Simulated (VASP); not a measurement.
**MoS2: single point with PBEsol+D4**

MoS2, a sheet with vacuum:

```
S Mo
1.0
     3.12517    0.00000    0.00000
    -1.56259    2.70648    0.00000
     0.00000    0.00000   30.04000
S Mo
2 1
Cartesian
  1.5626 0.9022 6.9986
  1.5626 0.9022 10.1214
  0.0000 1.8043 8.5600
```

```
Program             : VASP 6.6.1
Task                : single point
Functional          : PBEsol
Dispersion          : D4
Potentials or basis : VASP PAW PBE potentials, release 64 (S, Mo_sv)
Cutoff              : 400 eV
k mesh              : 12 × 12 × 1
Occupations         : gaussian, width 0.03 eV
Spin                : no spin polarisation
```

- Band gap on the k mesh: 1.87 eV
- Dispersion energy per atom: -0.171 eV

Forces on the atoms (eV/Å):
```
S    0.000  0.000  0.002
S    0.000  0.000 -0.002
Mo   0.000  0.000  0.000
```

Levels at points of the mesh, in eV from the valence-band top:
```
           k point  band 11  band 12  band 13  band 14  band 15  band 16
(0.00, 0.00, 0.00)    -1.43    -1.43    -0.14     2.94     2.94     3.20
(0.50, 0.00, 0.00)    -1.98    -0.85    -0.67     2.47     2.96     3.98
```

Run time: 110 s on 1 thread of Intel Xeon 8481C (shared host), peak memory 0.29 GiB.

Caveat: the PAW data sets were made with another functional, which shifts forces and pressure a little.
